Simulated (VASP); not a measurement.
## GaAs: single point with PBE

Crystal: GaAs.

```
CELL_PARAMETERS angstrom
0.00000 2.83309 2.83309
2.83309 0.00000 2.83309
2.83309 2.83309 0.00000
ATOMIC_POSITIONS crystal
Ga 0.00000 0.00000 0.00000
As 0.25000 0.25000 0.25000
```

- Program: VASP 6.6.1
- Task: single point
- Functional: PBE
- Potentials or basis: VASP PAW PBE potentials, release 64 (Ga_d, As)
- Cutoff: 500 eV
- k mesh: 10 × 10 × 10
- Occupations: gaussian, width 0.01 eV
- Spin: no spin polarisation
- Dipole correction: no
- Further INCAR settings: ALGO = Normal; EDIFF = 1e-06; NBANDS = 16

| Item | Value |
| --- | --- |
| Pressure | 3.0 GPa |
| Band gap on the k mesh | 0.47 eV |

Levels at points of the mesh, in eV from the valence-band top:
```csv
k point,band 6,band 7,band 8,band 9,band 10,band 11,band 12,band 13
"(0.00, 0.00, 0.00)",-12.68,0.00,0.00,0.00,0.47,3.73,3.73,3.73
"(0.50, 0.00, 0.00)",-10.93,-6.60,-1.13,-1.13,0.98,4.63,4.63,7.75
"(0.50, 0.50, 0.00)",-10.20,-6.79,-2.65,-2.65,1.48,1.66,10.11,10.11
```

Wall time 37 s on 1 thread of Intel(R) Xeon(R) Processor (Emerald Rapids) (shared host), peak memory 0.18 GiB.

Caveat: semilocal functionals underestimate gaps, and a narrow one can read as zero.
